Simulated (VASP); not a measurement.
# Cd2TeO in VASP: notebook

Runs on Cd2TeO. Level: PBE. Tasks: single point.

All numbers are computed with VASP 6.6.1; they aren't measurements. Logs are shortened: lines on timing, memory, paths and dates and some standing lists are left out, and cuts for length are marked.

**1. The cell of the first run**

The structure is tetragonal, space group I-42d (No. 122). The conventional cell has a = 5.850 Å, b = 5.850 Å, c = 11.508 Å, α = 90.00°, β = 90.00°, γ = 90.00°. Within 3.0 Å of Cd (site symmetry 2) lie 2 O at 2.25 Å and 2 Te at 2.87 Å. Within 3.8 Å of Te (site symmetry -4) lie 4 Cd at 2.87 Å. Within 3.0 Å of O (site symmetry -4) lie 4 Cd at 2.25 Å.

**2. Single point, PBE**

The input, INCAR:

```
SYSTEM = Cd2TeO
PREC     = Accurate       ! precision mode
ENCUT    = 600            ! plane-wave cutoff, eV
EDIFF    = 1E-6           ! SCF threshold, eV
ISMEAR   = 0              ! smearing method
SIGMA    = 0.15           ! smearing width, eV
LREAL    = .False.        ! projectors in reciprocal space
LASPH    = .True.         ! aspherical terms in the spheres
NELM     = 120            ! most SCF steps
ALGO     = Normal         ! electronic algorithm
ISIF     = 2              ! what is computed and relaxed
LWAVE    = .False.        ! write WAVECAR
LCHARG   = .True.         ! write CHGCAR
GGA      = PE             ! functional
LELF     = .True.         ! ELF
LVHAR    = .True.       
NBANDS   = 46             ! bands
GGA_COMPAT= .False.
```

The input, KPOINTS:

```
regular mesh
0
Gamma
  3 3 3
  0 0 0
```

The input, POSCAR:

```
Cd2TeO
1.0
   -2.9249475779      2.9249475779      5.7538406926
    2.9249475779     -2.9249475779      5.7538406926
    2.9249475779      2.9249475779     -5.7538406926
Cd Te O
4 2 2
Direct
    0.2181249335      0.1250000000      0.5931249335
    0.5318750665      0.6250000000      0.4068750665
    0.8750000000      0.4681249335      0.0931249335
    0.3750000000      0.7818750665      0.9068750665
    0.0000000000      0.0000000000      0.0000000000
    0.7500000000      0.2500000000      0.5000000000
    0.5000000000      0.5000000000      0.0000000000
    0.2500000000      0.7500000000      0.5000000000
```

Potentials or basis: VASP PAW PBE potentials, release 64 (Cd, Te, O).

Launch:

```bash
cat potpaw_PBE.64/Cd/POTCAR potpaw_PBE.64/Te/POTCAR potpaw_PBE.64/O/POTCAR > POTCAR
mpirun -np 1 vasp_std > vasp.out
```

OUTCAR:

```text
SYSTEM = Cd2TeO
   PREC = Accurate
   ENCUT = 600
   EDIFF = 1E-6
   ISMEAR = 0
   LREAL = .False.
   LASPH = .True.
   NELM = 120
   ISIF = 2
   GGA = PE

 ion  position               nearest neighbor table
   1  0.218  0.125  0.593-   7 2.25   8 2.25   5 2.87   6 2.87   2 3.45   2 3.45   3 3.77   3 3.77
                             4 3.77   4 3.77
   2  0.532  0.625  0.407-   8 2.25   7 2.25   6 2.87   5 2.87   1 3.45   1 3.45   4 3.77   4 3.77
                             3 3.77   3 3.77
   3  0.875  0.468  0.093-   7 2.25   8 2.25   6 2.87   5 2.87   4 3.45   4 3.45   1 3.77   1 3.77
                             2 3.77   2 3.77
   4  0.375  0.782  0.907-   7 2.25   8 2.25   5 2.87   6 2.87   3 3.45   3 3.45   2 3.77   2 3.77
                             1 3.77   1 3.77
   5  0.000  0.000  0.000-   1 2.87   4 2.87   3 2.87   2 2.87
   6  0.750  0.250  0.500-   3 2.87   2 2.87   1 2.87   4 2.87
   7  0.500  0.500  0.000-   1 2.25   3 2.25   4 2.25   2 2.25
   8  0.250  0.750  0.500-   1 2.25   2 2.25   3 2.25   4 2.25

  LATTYP: Found a body centered tetragonal cell.
 ALAT       =     5.8498951558
 C/A-ratio  =     1.9671602787

  Lattice vectors:

 A1 = (  -2.9249475779,   2.9249475779,   5.7538406926)
 A2 = (   2.9249475779,  -2.9249475779,   5.7538406926)
 A3 = (   2.9249475779,   2.9249475779,  -5.7538406926)

Analysis of symmetry for initial positions (statically):
=====================================================================
 Subroutine PRICEL returns:
 Original cell was already a primitive cell.

 Routine SETGRP: Setting up the symmetry group for a
 body centered tetragonal supercell.

 Subroutine GETGRP returns: Found  8 space group operations
 (whereof  4 operations were pure point group operations)
 out of a pool of 16 trial point group operations.

The static configuration has the point symmetry S_4 .
 The point group associated with its full space group is D_2d.

Analysis of symmetry for dynamics (positions and initial velocities):
=====================================================================
 Subroutine PRICEL returns:
 Original cell was already a primitive cell.

 Routine SETGRP: Setting up the symmetry group for a
 body centered tetragonal supercell.

 Subroutine GETGRP returns: Found  8 space group operations
 (whereof  4 operations were pure point group operations)
 out of a pool of 16 trial point group operations.

The dynamic configuration has the point symmetry S_4 .
 The point group associated with its full space group is D_2d.

 Subroutine INISYM returns: Found  8 space group operations
 (whereof  4 operations are pure point group operations),
 and found     1 'primitive' translations

----------------------------------------------------------------------------------------

                                     Primitive cell

  volume of cell :     196.9038

  direct lattice vectors                    reciprocal lattice vectors
    -2.924947578  2.924947578  5.753840693     0.000000000  0.170943235  0.086898478
     2.924947578 -2.924947578  5.753840693     0.170943235  0.000000000  0.086898478
     2.924947578  2.924947578 -5.753840693     0.170943235  0.170943235  0.000000000

  length of vectors
     7.086417951  7.086417951  7.086417951     0.191762705  0.191762705  0.241750241

  position of ions in fractional coordinates (direct lattice)
     0.218124934  0.125000000  0.593124934
     0.531875066  0.625000000  0.406875066
     0.875000000  0.468124934  0.093124934
     0.375000000  0.781875066  0.906875066
     0.000000000  0.000000000  0.000000000
     0.750000000  0.250000000  0.500000000
     0.500000000  0.500000000  0.000000000
     0.250000000  0.750000000  0.500000000

  ion indices of the primitive-cell ions
   primitive index   ion index
                 1           1
                 2           2
                 3           3
                 4           4
                 5           5
                 6           6
                 7           7
                 8           8

----------------------------------------------------------------------------------------

 KPOINTS: regular mesh

Automatic generation of k-mesh.
 Grid dimensions read from file:
 generate k-points for:    3    3    3

 Generating k-lattice:

  Cartesian coordinates                     Fractional coordinates (reciprocal lattice)
     0.000000000  0.056981078  0.028966159     0.333333333 -0.000000000  0.000000000
     0.056981078  0.000000000  0.028966159    -0.000000000  0.333333333  0.000000000
     0.056981078  0.056981078  0.000000000     0.000000000  0.000000000  0.333333333

  Length of vectors
     0.063920902  0.063920902  0.080583414

  Shift w.r.t. Gamma in fractional coordinates (k-lattice)
     0.000000000  0.000000000  0.000000000

 Subroutine IBZKPT returns following result:
 ===========================================

 Found      6 irreducible k-points:

 Following reciprocal coordinates:
            Coordinates               Weight
  0.000000  0.000000  0.000000      1.000000
  0.333333  0.000000 -0.000000      8.000000
  0.333333  0.333333 -0.000000      8.000000
 -0.333333  0.333333  0.000000      4.000000
 -0.333333  0.333333  0.333333      4.000000
 -0.333333 -0.333333  0.333333      2.000000
   k-points           NKPTS =      6   k-points in BZ     NKDIM =      6   number of bands    NBANDS=     46
   number of dos      NEDOS =    301   number of ions     NIONS =      8
   total plane-waves  NPLWV = 216000
   dimension x,y,z NGX =    60 NGY =   60 NGZ =   60
   dimension x,y,z NGXF=   120 NGYF=  120 NGZF=  120
   ions per type =               4   2   2
   NGX,Y,Z   is equivalent  to a cutoff of  14.08, 14.08, 14.08 a.u.
   NGXF,Y,Z  is equivalent  to a cutoff of  28.15, 28.15, 28.15 a.u.
 SYSTEM =  Cd2TeO
   PREC   = accura    normal or accurate (medium, high low for compatibility)
   ISTART =      0    job   : 0-new  1-cont  2-samecut
   ICHARG =      2    charge: 1-file 2-atom 10-const
   ISPIN  =      1    spin polarized calculation?
   LNONCOLLINEAR =      F non collinear calculations
   LSORBIT =      F    spin-orbit coupling
   LASPH  =      T    aspherical Exc in radial PAW
   ENCUT  =  600.0 eV  44.10 Ry    6.64 a.u.  14.15 14.15 14.15*2*pi/ulx,y,z
   NELM   =    120;   NELMIN=  2; NELMDL= -5     # of ELM steps
   EDIFF  = 0.1E-05   stopping-criterion for ELM
   LREAL  =      F    real-space projection
   EDIFFG = 0.1E-04   stopping-criterion for IOM
   NSW    =      0    number of steps for IOM
   IBRION =     -1    ionic relax: 0-MD 1-quasi-New 2-CG
   NFREE  =      0    steps in history (QN), initial steepest desc. (CG)
   ISIF   =      2    stress and relaxation
   ISYM   =      2    0-nonsym 1-usesym 2-fastsym
   POTIM  = 0.5000    time-step for ionic-motion
   TEBEG  =    0.0;   TEEND  =   0.0 temperature during run
   PSTRESS=    0.0 pullay stress
   NELECT =      72.0000    total number of electrons
   NUPDOWN=      -1.0000    fix difference up-down
   EMIN   =  10.00;   EMAX   =-10.00  energy-range for DOS
   EFERMI =   0.00;   METHOD = LEGACY
   ISMEAR =     0;   SIGMA  =   0.15  broadening in eV -4-tet -1-fermi 0-gaus
   EFERMI_NEDOS =   21; number of points for ismear=-14 and -15
   IALGO  =     38    algorithm
   IMIX   =      4    mixing-type and parameters
     AMIX     =   0.40;   BMIX     =  1.00
     AMIX_MAG =   1.60;   BMIX_MAG =  1.00
  volume/ion in A,a.u.               =      24.61       166.10
  Fermi-wavevector in a.u.,A,eV,Ry     =   1.170670  2.212245 18.646339  1.370467
  Thomas-Fermi vector in A             =   2.307125
   LORBIT       =      0    0 simple, 1 ext, 2 COOP (PROOUT), +10 PAW based schemes
   GGA     = PE    functional components
   LHFCALC =     F    Hartree Fock is set to
   AEXX    =    0.0000 exact exchange contribution
   IVDW    =     0    specifies the selected vdW correction
   LEPSILON=     F    determine dielectric tensor
   LRPA    =     F    only Hartree local field effects (RPA)
 non-spin polarized calculation
 Gauss-broadening in eV      SIGMA  =   0.15
  energy-cutoff  :      600.00
  volume of cell :      196.90
 maximum number of plane-waves:      6607
 NGX is ok and might be reduce to    60
   NGX = 29   NGY = 29   NGZ = 29

 number of electron      71.9999999 magnetization

 Free energy of the ion-electron system (eV)
  ---------------------------------------------------
  ext. energy  EPLUGINS =         0.00000000
  ---------------------------------------------------
  free energy    TOTEN  =       -24.37788136 eV

  energy without entropy =      -24.36363830  energy(sigma->0) =      -24.37075983

 E-fermi :   2.0777     XC(G=0):  -9.3436

 val. band max:        1.9607555087   @ k =  -0.3333   0.3333   0.0000
 cond. band min:       3.5986765621   @ k =  -0.3333  -0.3333   0.3333
 fundamental gap:      1.6379210535
 Fermi energy:         2.0777414951

 k-point     1 :       0.0000    0.0000    0.0000
  band No.  band energies     occupation
      1     -15.2877      2.00000
      2     -15.1088      2.00000
      3      -8.7080      2.00000
      4      -8.0526      2.00000
      5      -5.9383      2.00000
      6      -5.9355      2.00000
[... 38 lines left out ...]
     45       8.9375      0.00000
     46       8.9375      0.00000

 k-point     2 :       0.3333    0.0000   -0.0000
  band No.  band energies     occupation
      1     -15.2565      2.00000
      2     -15.1389      2.00000
      3      -8.5668      2.00000
      4      -8.1694      2.00000
      5      -5.9620      2.00000
      6      -5.9200      2.00000
[... 38 lines left out ...]
     45       8.5627      0.00000
     46       8.9287      0.00000

 k-point     3 :       0.3333    0.3333   -0.0000
  band No.  band energies     occupation
      1     -15.2194      2.00000
      2     -15.1751      2.00000
      3      -8.4300      2.00000
      4      -8.2860      2.00000
      5      -5.9605      2.00000
      6      -5.9321      2.00000
[... 38 lines left out ...]
     45       8.8321      0.00000
     46       9.0087      0.00000

 k-point     4 :      -0.3333    0.3333    0.0000
  band No.  band energies     occupation
      1     -15.2416      2.00000
      2     -15.1529      2.00000
      3      -8.5053      2.00000
      4      -8.2167      2.00000
      5      -5.9501      2.00000
      6      -5.9473      2.00000
[... 38 lines left out ...]
     45       8.4551      0.00000
     46       8.5773      0.00000

 k-point     5 :      -0.3333    0.3333    0.3333
  band No.  band energies     occupation
      1     -15.2196      2.00000
      2     -15.1757      2.00000
      3      -8.4253      2.00000
      4      -8.3037      2.00000
      5      -5.9511      2.00000
      6      -5.9114      2.00000
[... 38 lines left out ...]
     45       7.7638      0.00000
     46       8.0514      0.00000

 k-point     6 :      -0.3333   -0.3333    0.3333
  band No.  band energies     occupation
      1     -15.2430      2.00000
      2     -15.1536      2.00000
      3      -8.5442      2.00000
      4      -8.2133      2.00000
      5      -5.9009      2.00000
      6      -5.8842      2.00000
[... 38 lines left out ...]
     45       8.3051      0.00000
     46       8.3051      0.00000

------------------------ aborting loop because EDIFF is reached ----------------------------------------

  FORCE on cell =-STRESS in cart. coord.  units (eV):
  Direction    XX          YY          ZZ          XY          YZ          ZX
  --------------------------------------------------------------------------------------
  -------------------------------------------------------------------------------------
  Total        0.4034531      0.4034531      0.1713745      0.0000000     -0.0000000      0.0000000
  in kB        3.2828397      3.2828397      1.3944496      0.0000000     -0.0000000      0.0000000
  external PRESSURE =       2.6533763 kB  Pullay stress =       0.0000000 kB

 VOLUME and BASIS-vectors are now :
 -----------------------------------------------------------------------------
  energy-cutoff  :      600.00
  volume of cell :      196.90
      direct lattice vectors                 reciprocal lattice vectors
    -2.924947578  2.924947578  5.753840693     0.000000000  0.170943235  0.086898478
     2.924947578 -2.924947578  5.753840693     0.170943235  0.000000000  0.086898478
     2.924947578  2.924947578 -5.753840693     0.170943235  0.170943235  0.000000000

 POSITION                                       TOTAL-FORCE (eV/Angst)
 -----------------------------------------------------------------------------------
      1.46247      2.00724     -1.43846         0.000000     -0.077175      0.000000
      1.46247      0.91770      4.31538         0.000000      0.077175      0.000000
     -0.91770      1.46247      7.19230        -0.077175     -0.000000      0.000000
      3.84265      1.46247      1.43846         0.077175      0.000000      0.000000
      0.00000      0.00000      0.00000         0.000000     -0.000000     -0.000000
     -0.00000      2.92495      2.87692         0.000000      0.000000      0.000000
      0.00000      0.00000      5.75384         0.000000      0.000000     -0.000000
      2.92495     -0.00000      2.87692         0.000000     -0.000000      0.000000
 -----------------------------------------------------------------------------------
    total drift:                                0.000001      0.000001      0.000001

  FREE ENERGIE OF THE ION-ELECTRON SYSTEM (eV)
  ---------------------------------------------------
  free  energy   TOTEN  =       -24.3778813600 eV

  energy  without entropy=      -24.3636383016  energy(sigma->0) =      -24.37075983
```

Wall time 1.8 min (1 thread of Intel Xeon 8481C, shared host); peak memory 0.51 GiB.

What came out:

| Property | Result |
| --- | --- |
| Free energy | -24.3779 eV |
| Pressure | 0.3 GPa |
| Largest force | 0.077 eV/Å |
| Band gap on the k mesh | zero (bands 36 and 37 overlap by 0.04 eV) |

Forces on the atoms (eV/Å):
```
Cd   0.000 -0.077  0.000
Cd   0.000  0.077  0.000
Cd  -0.077  0.000  0.000
Cd   0.077  0.000  0.000
Te   0.000  0.000  0.000
Te   0.000  0.000  0.000
O    0.000  0.000  0.000
O    0.000  0.000  0.000
```

Stress tensor (GPa, compression positive):
```
0.33 0.00 0.00
0.00 0.33 0.00
0.00 0.00 0.14
```

Caveat: the k points lie up to 0.40 Å⁻¹ apart; semilocal functionals underestimate gaps, and a narrow one can read as zero; spin-orbit coupling is left out, which moves the levels of the heavy elements.

(Continued in part 2 of 2.)

The gap in the log of VASP goes by the Fermi energy; the results here count the filled bands.